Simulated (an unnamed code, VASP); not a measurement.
# One calculation of NaCdBr3, two programs

The input POSCAR:

```
NaCdBr3
1.0
    5.4640720555      0.0000000000      0.0000000000
    0.0000000000      5.4640720555      0.0000000000
    0.0000000000      0.0000000000      5.4640720555
Na Cd Br
1 1 3
Direct
    0.0000000000      0.0000000000      0.0000000000
    0.5000000000      0.5000000000      0.5000000000
    0.5000000000      0.5000000000      0.0000000000
    0.5000000000      0.0000000000      0.5000000000
    0.0000000000      0.5000000000      0.5000000000
```

The input INCAR.step1:

```
PREC = Accurate ; ENCUT = 520
ISMEAR = 0 ; SIGMA = 0.01
LREAL = F ; LASPH = T
NELM = 80 ; NBANDS = 28
GGA = PE ; ALGO = Normal
EDIFF = 1E-4 ; LWAVE = T
LCHARG = F
```

File INCAR.step2:

```
PREC = Accurate ; ENCUT = 520
EDIFF = 1E-7 ; ISMEAR = 0
SIGMA = 0.01 ; LREAL = F
LASPH = T ; NELM = 80
ALGO = Normal ; ISIF = 2
LWAVE = F ; LCHARG = F
METAGGA = R2SCAN ; LMIXTAU = T
NBANDS = 28 ; ISTART = 1
```

File KPOINTS:

```
Automatic mesh
0
Gamma
  6 6 6
```

Input for the unnamed code:

```yaml
crystal:
  lattice:
    - [5.4640720555, 0.0, 0.0]
    - [0.0, 5.4640720555, 0.0]
    - [0.0, 0.0, 5.4640720555]
  atoms:
    - { symbol: Na, position: [0.0, 0.0, 0.0] }
    - { symbol: Cd, position: [0.5, 0.5, 0.5] }
    - { symbol: Br, position: [0.5, 0.5, 0.0] }
    - { symbol: Br, position: [0.5, 0.0, 0.5] }
    - { symbol: Br, position: [0.0, 0.5, 0.5] }
kpoints:
  mp_grid: { grid: [6, 6, 6] }
  band_path:
    path: [[0.0, 0.0, 0.0], [0.0, 0.5, 0.0], [0.5, 0.5, 0.0], [0.5, 0.5, 0.5]]
    npoints: 1
hamiltonian:
  xc: r2scan
scf:
  occupations: { method: fixed }
  n_extra_bands: 5
output:
  forces: true
  stress: true
  eigenvalues: true
```

Alike in both runs: task single point; functional r2SCAN; k mesh 6 × 6 × 6; no spin polarisation.

```csv
,VASP,unnamed code
version,VASP 6.6.1,unnamed code
potentials or method,"VASP PAW PBE potentials, release 64 (Na_pv, Cd, Br)","plane waves, PAW"
plane-wave cutoff (eV),520,500
occupations,"gaussian, width 0.01 eV",fixed
valence electrons in the cell,40,50
```

```csv
,VASP,unnamed code,unnamed code less VASP
gap on the k mesh at the Fermi level (eV),1.49,1.51,+0.017
pressure (GPa),0.2,0.0,-0.14
```

VASP's potentials were made for PBE, not for r2SCAN. VASP's potentials hold 40 valence electrons a cell and the unnamed code's 50, so a difference there can come from the potentials and not from the codes.

How long it took:

|  | unnamed code | VASP |
| --- | --- | --- |
| wall time | 8.6 s | not given |
| run on | 2 threads | 1 core |
| processor | Arm Neoverse V1 | AMD EPYC 7571 |
| launch command | `dft run input.yaml --threads 2 --pin off --max-ram 2211MiB --backend cpu --events-out ev --progress --plain --runs-dir out` | `mpirun -np 1 vasp_std > vasp.out` |

Each time is that of a single run on a shared host, so it is rough. A run may also have computed things that aren't shown. The unnamed code was a development build. These times show the scale of the cost.
